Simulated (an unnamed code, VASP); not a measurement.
## BaTiO3: VASP beside the unnamed code

```
Ba Ti O
1.0
     2.82767    1.63255    2.31773
    -2.82767    1.63255    2.31773
     0.00000   -3.26511    2.31773
Ba Ti O
1 1 3
Direct
  0.03347 0.98847 0.00184
  0.50610 0.52748 0.53723
  0.48625 0.49715 0.97115
  0.47409 0.98642 0.47201
  0.97879 0.47918 0.49647
```

Alike in both runs: task single point; functional PBE; k mesh 5 × 5 × 5; occupations fermi-dirac, width 0.05 eV; no spin polarisation.

```csv
,VASP,unnamed code
version,VASP 6.6.1,unnamed code
potentials or method,"VASP PAW PBE potentials, release 64 (Ba_sv, Ti_sv, O)",unnamed-code PAW
plane-wave cutoff (eV),520,420
valence electrons in the cell,40,40
```

```tsv
	VASP	unnamed code	unnamed code less VASP
gap on the k mesh at the Fermi level (eV)	2.82	2.83	+0.016
least direct gap on the mesh (eV)	3.30	3.32	+0.019
pressure (GPa)	11.4	9.4	-1.93
traceless stress, the component that is largest in VASP (GPa)	-4.71	-4.51	+0.197
rms of the force components (eV/Å)	0.830	0.774	-0.0562
```

Atom by atom the forces differ by 0.066 eV/Å (rms over components). With one functional, cell and mesh, what is left measures potentials, basis and numerics.

Neither program's run includes spin-orbit coupling. Noted on the unnamed code's run: odd divisions of the mesh miss points on the zone boundary, where band edges often lie, so the gap on the mesh can be too wide.

Cost of the runs:

|  | VASP | unnamed code |
| --- | --- | --- |
| wall time | not given | 7.6 s |
| run on | 1 core | 2 threads |
| processor | Intel Xeon Platinum 8559C (Emerald Rapids) | Arm Neoverse V2 |
| launch command | `mpirun -np 1 vasp_std > vasp.out` | `dft run input.yaml --threads 2 --pin off --max-ram 5632MiB --backend cpu --events-out ev --progress --plain --runs-dir out` |

Each time is that of a single run on a shared host, so it is rough. A time includes anything else that the run computed. The unnamed code was a development build.
